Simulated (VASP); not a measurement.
Set up this calculation in VASP 6.6.1, as the native input.

| Property | Result |
| --- | --- |
| Task | single point |
| Functional | PBE |
| Potentials or basis | VASP PAW PBE potentials, release 64 (Si, S) |
| Cutoff | 500 eV |
| k mesh | 4 × 4 × 4 |
| Occupations | gaussian, width 0.1 eV |
| Spin | no spin polarisation |
| Dipole correction | no |
| Further INCAR settings | ALGO = Normal; EDIFF = 1e-06; NBANDS = 19 |

The structure of SiS3 lies in POSCAR:

```
SiS3
1.0
    0.0000000000      3.5454724986      3.5454724986
    3.5454724986      0.0000000000      3.5454724986
    3.5454724986      3.5454724986      0.0000000000
Si S
1 3
Direct
    0.0000000000      0.0000000000      0.0000000000
    0.5000000000      0.5000000000      0.5000000000
    0.2500000000      0.2500000000      0.2500000000
    0.7500000000      0.7500000000      0.7500000000
```

The input as run:

INCAR

```
PREC = Accurate
ENCUT = 500
EDIFF = 1E-6
ISMEAR = 0
SIGMA = 0.1
LREAL = False
LASPH = True
NELM = 120
ALGO = Normal
ISIF = 2
LWAVE = False
LCHARG = True
GGA = PE
LELF = True
LVHAR = True
NBANDS = 19
GGA_COMPAT = False
```

KPOINTS

```
Automatic mesh
0
Gamma
  4 4 4
```

Potentials or basis: VASP PAW PBE potentials, release 64 (Si, S).

Command:

```console
$ cat potpaw_PBE.64/Si/POTCAR potpaw_PBE.64/S/POTCAR > POTCAR
$ mpirun -np 1 vasp_std > vasp.out
```

Results of the run:

```json
{"Pressure": "-12.3 GPa", "Band gap on the k mesh": "zero (band 11 reaches 4.02 eV, above the bottom of band 12 at 2.52 eV)"}
```

Caveat: the k points lie up to 0.38 Å⁻¹ apart.

Run time: 11 s on 1 thread of Intel(R) Xeon(R) 6975P-C (Granite Rapids), with other jobs on the host, peak memory 0.22 GiB.
